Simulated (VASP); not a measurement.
# ScAl (P1) in VASP: single point with r2SCAN

Aim: the single point of ScAl with r2SCAN.

Program: VASP 6.6.1. These are calculated values, not measurements. Logs are shortened: lines on timing, memory, paths and dates and some standing lists are left out, and cuts for length are marked.

## Step 1: The cell of the first run

The typed cell holds 4 atoms: a = 3.771 Å, b = 4.327 Å, c = 5.678 Å, α = 112.39°, β = 90.00°, γ = 90.00°.

## Step 2: Single point, r2SCAN

Contents of POSCAR:

```
ScAl
1.0
    0.0000000000      0.0000000000      3.7712920000
   -4.3267980000      0.0000000000      0.0000000000
    2.1633990000     -5.2502190000      0.0000000000
Sc Al
2 2
Direct
    0.2500000000      0.8646810000      0.7293620000
    0.7500000000      0.1353190000      0.2706380000
    0.2500000000      0.5845050000      0.1690100000
    0.7624696597      0.4197397918      0.8322846033
```

Contents of INCAR.step1:

```
PREC = Accurate ; ENCUT = 520
ISMEAR = 0 ; SIGMA = 0.05
LREAL = False ; LASPH = True
NELM = 80 ; NBANDS = 22
GGA = PE ; ALGO = Normal
EDIFF = 1E-4 ; LWAVE = True
LCHARG = False
```

Contents of INCAR.step2:

```
PREC = Accurate ; ENCUT = 520
EDIFF = 1E-6 ; ISMEAR = 0
SIGMA = 0.05 ; LREAL = False
LASPH = True ; NELM = 80
ALGO = Normal ; ISIF = 2
LWAVE = False ; LCHARG = False
METAGGA = R2SCAN ; LMIXTAU = True
NBANDS = 22 ; ISTART = 1
```

Contents of KPOINTS:

```
Automatic mesh
0
Gamma
  10 8 8
```

Potentials or basis: VASP PAW PBE potentials, release 64 (Sc_sv, Al).

Launch:

```
> cat potpaw_PBE.64/Sc_sv/POTCAR potpaw_PBE.64/Al/POTCAR > POTCAR
> cp INCAR.step1 INCAR
> mpirun -np 1 vasp_std > vasp.out
> cp INCAR.step2 INCAR
> mpirun -np 1 vasp_std > vasp.out
```

OUTCAR:

```text
PREC = Accurate
   ENCUT = 520
   EDIFF = 1E-6
   ISMEAR = 0
   LREAL = False
   LASPH = True
   NELM = 80
   ISIF = 2
   METAGGA = R2SCAN
   ISTART = 1

 ion  position               nearest neighbor table
   1  0.250  0.865  0.729-   4 2.88   4 2.90   4 2.94   3 2.94   4 2.96   3 3.16   3 3.16   2 3.41
                             2 3.41
   2  0.750  0.135  0.271-   3 2.92   3 2.92   3 2.92   3 2.92   4 2.95   4 3.15   4 3.17   1 3.41
                             1 3.41
   3  0.250  0.585  0.169-   4 2.55   4 2.62   2 2.92   2 2.92   2 2.92   2 2.92   1 2.94   1 3.16
                             1 3.16
   4  0.762  0.420  0.832-   3 2.55   3 2.62   1 2.88   1 2.90   1 2.94   2 2.95   1 2.96   2 3.15
                             2 3.17

  LATTYP: Found a base centered orthorhombic cell.
 ALAT       =     4.3267980000
 B/A-ratio  =     2.4268380451
 C/A-ratio  =     0.8716126799

  Lattice vectors:

 A1 = (  -2.1633990000,   5.2502190000,   0.0000000000)
 A2 = (  -2.1633990000,  -5.2502190000,   0.0000000000)
 A3 = (   0.0000000000,   0.0000000000,   3.7712920000)

Analysis of symmetry for initial positions (statically):
=====================================================================
 Subroutine PRICEL returns:
 Original cell was already a primitive cell.

 Routine SETGRP: Setting up the symmetry group for a
 base centered orthorhombic supercell.

 Subroutine GETGRP returns: Found  1 space group operations
 (whereof  1 operations were pure point group operations)
 out of a pool of  8 trial point group operations.

The static configuration has the point symmetry C_1 .

Analysis of symmetry for dynamics (positions and initial velocities):
=====================================================================
 Subroutine PRICEL returns:
 Original cell was already a primitive cell.

 Routine SETGRP: Setting up the symmetry group for a
 base centered orthorhombic supercell.

 Subroutine GETGRP returns: Found  1 space group operations
 (whereof  1 operations were pure point group operations)
 out of a pool of  8 trial point group operations.

The dynamic configuration has the point symmetry C_1 .

 Subroutine INISYM returns: Found  1 space group operations
 (whereof  1 operations are pure point group operations),
 and found     1 'primitive' translations

----------------------------------------------------------------------------------------

                                     Primitive cell

  volume of cell :      85.6711

  direct lattice vectors                    reciprocal lattice vectors
     0.000000000  0.000000000  3.771292000     0.000000000  0.000000000  0.265161117
    -4.326798000  0.000000000  0.000000000    -0.231117792 -0.095234123  0.000000000
     2.163399000 -5.250219000  0.000000000     0.000000000 -0.190468245  0.000000000

  length of vectors
     3.771292000  4.326798000  5.678476449     0.265161117  0.249969942  0.190468245

  position of ions in fractional coordinates (direct lattice)
     0.250000000  0.864681000  0.729362000
     0.750000000  0.135319000  0.270638000
     0.250000000  0.584505000  0.169010000
     0.762469660  0.419739792  0.832284603

  ion indices of the primitive-cell ions
   primitive index   ion index
                 1           1
                 2           2
                 3           3
                 4           4

----------------------------------------------------------------------------------------

 KPOINTS: Automatic mesh

Automatic generation of k-mesh.
 Grid dimensions read from file:
 generate k-points for:   10    8    8

 Generating k-lattice:

  Cartesian coordinates                     Fractional coordinates (reciprocal lattice)
     0.000000000  0.000000000  0.026516112     0.100000000  0.000000000  0.000000000
    -0.028889724 -0.011904265  0.000000000     0.000000000  0.125000000  0.000000000
     0.000000000 -0.023808531  0.000000000     0.000000000  0.000000000  0.125000000

  Length of vectors
     0.026516112  0.031246243  0.023808531

  Shift w.r.t. Gamma in fractional coordinates (k-lattice)
     0.000000000  0.000000000  0.000000000

 Subroutine IBZKPT returns following result:
 ===========================================

 Found    324 irreducible k-points:

 Following reciprocal coordinates:
            Coordinates               Weight
  0.000000  0.000000  0.000000      1.000000
  0.100000  0.000000  0.000000      2.000000
  0.200000  0.000000  0.000000      2.000000
  0.300000  0.000000  0.000000      2.000000
  0.400000  0.000000  0.000000      2.000000
  0.500000  0.000000  0.000000      1.000000
[... 16 lines left out ...]
 -0.400000  0.125000 -0.125000      2.000000
 -0.400000 -0.125000  0.125000      2.000000
 [... further k-points ...]
   k-points           NKPTS =    324   k-points in BZ     NKDIM =    324   number of bands    NBANDS=     22
   number of dos      NEDOS =    301   number of ions     NIONS =      4
   total plane-waves  NPLWV =  37632
   dimension x,y,z NGX =    28 NGY =   32 NGZ =   42
   dimension x,y,z NGXF=    56 NGYF=   64 NGZF=   84
   ions per type =               2   2
   NGX,Y,Z   is equivalent  to a cutoff of  12.34, 12.30, 12.30 a.u.
   NGXF,Y,Z  is equivalent  to a cutoff of  24.69, 24.59, 24.59 a.u.
 SYSTEM =  unknown system
   PREC   = accura    normal or accurate (medium, high low for compatibility)
   ISTART =      1    job   : 0-new  1-cont  2-samecut
   ICHARG =      0    charge: 1-file 2-atom 10-const
   ISPIN  =      1    spin polarized calculation?
   LNONCOLLINEAR =      F non collinear calculations
   LSORBIT =      F    spin-orbit coupling
   LASPH  =      T    aspherical Exc in radial PAW
   ENCUT  =  520.0 eV  38.22 Ry    6.18 a.u.   7.01  8.04 10.56*2*pi/ulx,y,z
   NELM   =     80;   NELMIN=  2; NELMDL=  0     # of ELM steps
   EDIFF  = 0.1E-05   stopping-criterion for ELM
   LREAL  =      F    real-space projection
   EDIFFG = 0.1E-04   stopping-criterion for IOM
   NSW    =      0    number of steps for IOM
   IBRION =     -1    ionic relax: 0-MD 1-quasi-New 2-CG
   NFREE  =      0    steps in history (QN), initial steepest desc. (CG)
   ISIF   =      2    stress and relaxation
   ISYM   =      2    0-nonsym 1-usesym 2-fastsym
   POTIM  = 0.5000    time-step for ionic-motion
   TEBEG  =    0.0;   TEEND  =   0.0 temperature during run
   PSTRESS=    0.0 pullay stress
   NELECT =      28.0000    total number of electrons
   NUPDOWN=      -1.0000    fix difference up-down
   EMIN   =  10.00;   EMAX   =-10.00  energy-range for DOS
   EFERMI =   0.00;   METHOD = LEGACY
   ISMEAR =     0;   SIGMA  =   0.05  broadening in eV -4-tet -1-fermi 0-gaus
   EFERMI_NEDOS =   21; number of points for ismear=-14 and -15
   IALGO  =     38    algorithm
   IMIX   =      4    mixing-type and parameters
     AMIX     =   0.40;   BMIX     =  1.00
     AMIX_MAG =   1.60;   BMIX_MAG =  1.00
  volume/ion in A,a.u.               =      21.42       144.53
  Fermi-wavevector in a.u.,A,eV,Ry     =   1.127672  2.130991 17.301767  1.271644
  Thomas-Fermi vector in A             =   2.264359
   LORBIT       =      0    0 simple, 1 ext, 2 COOP (PROOUT), +10 PAW based schemes
   METAGGA = R2SCAN    functional components
   LHFCALC =     F    Hartree Fock is set to
   AEXX    =    0.0000 exact exchange contribution
   IVDW    =     0    specifies the selected vdW correction
   LEPSILON=     F    determine dielectric tensor
   LRPA    =     F    only Hartree local field effects (RPA)
 non-spin polarized calculation
 Gauss-broadening in eV      SIGMA  =   0.05
  energy-cutoff  :      520.00
  volume of cell :       85.67
 maximum number of plane-waves:      2330
   NGX = 15   NGY = 17   NGZ = 21

 number of electron      28.0000005 magnetization

 Free energy of the ion-electron system (eV)
  ---------------------------------------------------
  ext. energy  EPLUGINS =         0.00000000
  ---------------------------------------------------
  free energy    TOTEN  =       -37.67397642 eV

  energy without entropy =      -37.66974507  energy(sigma->0) =      -37.67186074

 E-fermi :   4.6604     XC(G=0): -10.4791

 val. band max:        4.6574035024   @ k =   0.2000   0.1250   0.3750
 cond. band min:       4.6616913217   @ k =   0.3000   0.3750   0.2500
 fundamental gap:      0.0042878194
 Fermi energy:         4.6604430724

 k-point     1 :       0.0000    0.0000    0.0000
  band No.  band energies     occupation
      1     -46.9659      2.00000
      2     -46.9473      2.00000
      3     -24.6771      2.00000
      4     -24.6290      2.00000
      5     -24.6164      2.00000
      6     -24.5863      2.00000
[... 14 lines left out ...]
     21       8.1118      0.00000
     22       8.7030      0.00000

 k-point     2 :       0.1000    0.0000    0.0000
  band No.  band energies     occupation
      1     -46.9652      2.00000
      2     -46.9474      2.00000
      3     -24.6736      2.00000
      4     -24.6281      2.00000
      5     -24.6162      2.00000
      6     -24.5907      2.00000
[... 14 lines left out ...]
     21       8.1622      0.00000
     22       8.8890      0.00000

 k-point     3 :       0.2000    0.0000    0.0000
  band No.  band energies     occupation
      1     -46.9630      2.00000
      2     -46.9479      2.00000
      3     -24.6638      2.00000
      4     -24.6258      2.00000
      5     -24.6156      2.00000
      6     -24.6017      2.00000
[... 14 lines left out ...]
     21       8.3061      0.00000
     22       9.1680      0.00000
[... 476 lines left out ...]
 k-point    23 :      -0.4000    0.1250   -0.1250
  band No.  band energies     occupation
      1     -46.9564      2.00000
      2     -46.9508      2.00000
      3     -24.6399      2.00000
      4     -24.6283      2.00000
      5     -24.6192      2.00000
      6     -24.6153      2.00000
[... 14 lines left out ...]
     21       8.4838      0.00000
     22       8.8594      0.00000

 k-point    24 :      -0.4000   -0.1250    0.1250
  band No.  band energies     occupation
      1     -46.9564      2.00000
      2     -46.9508      2.00000
      3     -24.6381      2.00000
      4     -24.6296      2.00000
      5     -24.6193      2.00000
      6     -24.6159      2.00000
[... 14 lines left out ...]
     21       8.4694      0.00000
     22       8.8672      0.00000

 [... further k-points ...]
[... 5 lines left out ...]
  --------------------------------------------------------------------------------------
  -------------------------------------------------------------------------------------
  Total       -0.4634927     -0.1119411      0.0055175     -0.0197587     -0.3270291     -0.0103983
  in kB       -8.6680084     -2.0934660      0.1031861     -0.3695171     -6.1159336     -0.1944644
  external PRESSURE =      -3.5527628 kB  Pullay stress =       0.0000000 kB

 VOLUME and BASIS-vectors are now :
 -----------------------------------------------------------------------------
  energy-cutoff  :      520.00
  volume of cell :       85.67
      direct lattice vectors                 reciprocal lattice vectors
     0.000000000  0.000000000  3.771292000     0.000000000  0.000000000  0.265161117
    -4.326798000  0.000000000  0.000000000    -0.231117792 -0.095234123  0.000000000
     2.163399000 -5.250219000  0.000000000     0.000000000 -0.190468245  0.000000000

 POSITION                                       TOTAL-FORCE (eV/Angst)
 -----------------------------------------------------------------------------------
     -2.16340     -3.82931      0.94282        -0.069549      0.004230      0.167985
     -0.00000     -1.42091      2.82847        -0.014675     -0.026068      0.025548
     -2.16340     -0.88734      0.94282         0.002248      0.012060      0.166531
     -0.01557     -4.36968      2.87550         0.081976      0.009777     -0.360065
 -----------------------------------------------------------------------------------
    total drift:                                0.000061      0.000307     -0.000382

  FREE ENERGIE OF THE ION-ELECTRON SYSTEM (eV)
  ---------------------------------------------------
  free  energy   TOTEN  =       -37.6739764166 eV

  energy  without entropy=      -37.6697450712  energy(sigma->0) =      -37.67186074
```

It took 45 min on 1 thread of Oxide Virtual Turin-like, shared host; peak memory 0.56 GiB.

Results:

* Free energy: -37.6740 eV
* Pressure: -0.4 GPa
* Largest force: 0.369 eV/Å
* Band gap on the k mesh: zero (bands 14 and 15 overlap by 1.23 eV)

Forces on the atoms (eV/Å):
```
Sc  -0.070  0.004  0.168
Sc  -0.015 -0.026  0.026
Al   0.002  0.012  0.167
Al   0.082  0.010 -0.360
```

Stress tensor (GPa, compression positive):
```
-0.87 -0.04 -0.02
-0.04 -0.21 -0.61
-0.02 -0.61  0.01
```

Caveat: the PAW data sets were made with another functional, which shifts forces and pressure a little.
